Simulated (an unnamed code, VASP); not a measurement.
# Two plane-wave programs on HCl

File INCAR:

```
SYSTEM = HCl
PREC     = Accurate       ! precision mode
ENCUT    = 520            ! plane-wave cutoff, eV
EDIFF    = 1E-7           ! SCF threshold, eV
ISMEAR   = 0              ! smearing method
SIGMA    = 0.15           ! smearing width, eV
LREAL    = .FALSE.        ! projectors in reciprocal space
LASPH    = .TRUE.         ! aspherical terms in the spheres
NELM     = 60             ! most SCF steps
ALGO     = Normal         ! electronic algorithm
ISIF     = 2              ! what is computed and relaxed
LWAVE    = .FALSE.        ! write WAVECAR
LCHARG   = .TRUE.         ! write CHGCAR
LELF     = .TRUE.         ! ELF
LVHAR    = .TRUE.       
NBANDS   = 11             ! bands
```

File KPOINTS:

```
regular mesh
0
G
  16 16 16
  0 0 0
```

POSCAR

```
HCl
1.0
    0.0000000000      2.6690625000      2.7375000000
    2.6690625000      0.0000000000      2.7375000000
    2.6690625000      2.6690625000      0.0000000000
H Cl
1 1
Direct
    0.0000000000      0.0000000000      0.0000000000
    0.5000000000      0.5000000000      0.5000000000
```

Input for the unnamed code:

```yaml
crystal:
  lattice:
    - [0.0, 2.6690625, 2.7375]
    - [2.6690625, 0.0, 2.7375]
    - [2.6690625, 2.6690625, 0.0]
  atoms:
    - { symbol: H, position: [0.0, 0.0, 0.0] }
    - { symbol: Cl, position: [0.5, 0.5, 0.5] }
basis:
  ecutwfc: 420
kpoints:
  mp_grid: { grid: [16, 16, 16] }
hamiltonian:
  xc: lda
scf:
  occupations: { method: gaussian, width: 0.15 }
output:
  forces: true
  stress: true
  eigenvalues: true
```

Change from the starting cell: strain -0.025 along x and y, +0.000 along z, atoms carried along.

Alike in both runs: task single point; functional LDA; k mesh 16 × 16 × 16; occupations gaussian, width 0.15 eV; no spin polarisation.

```csv
,VASP,unnamed code
version,VASP 6.6.1,unnamed code
potentials or method,"VASP PAW LDA potentials, release 64 (H, Cl)","scalar-relativistic, plane waves, PAW"
plane-wave cutoff (eV),520,420
valence electrons in the cell,8,8
```

The unnamed code gave:

```
gap on the k mesh at the Fermi level (eV)                     : none
pressure (GPa)                                                : -11.7
traceless stress, the component that is largest in VASP (GPa) : 1.30
```

Question: Estimate VASP's values.

Answer: gap on the k mesh at the Fermi level (eV): none; pressure (GPa): -11.8; traceless stress, the component that is largest in VASP (GPa): 1.30.

LDA's correlation is that of Perdew and Zunger in VASP and of Perdew and Wang (1992) in the unnamed code. A gap of «none» marks a metal or a gap that the smearing closes.
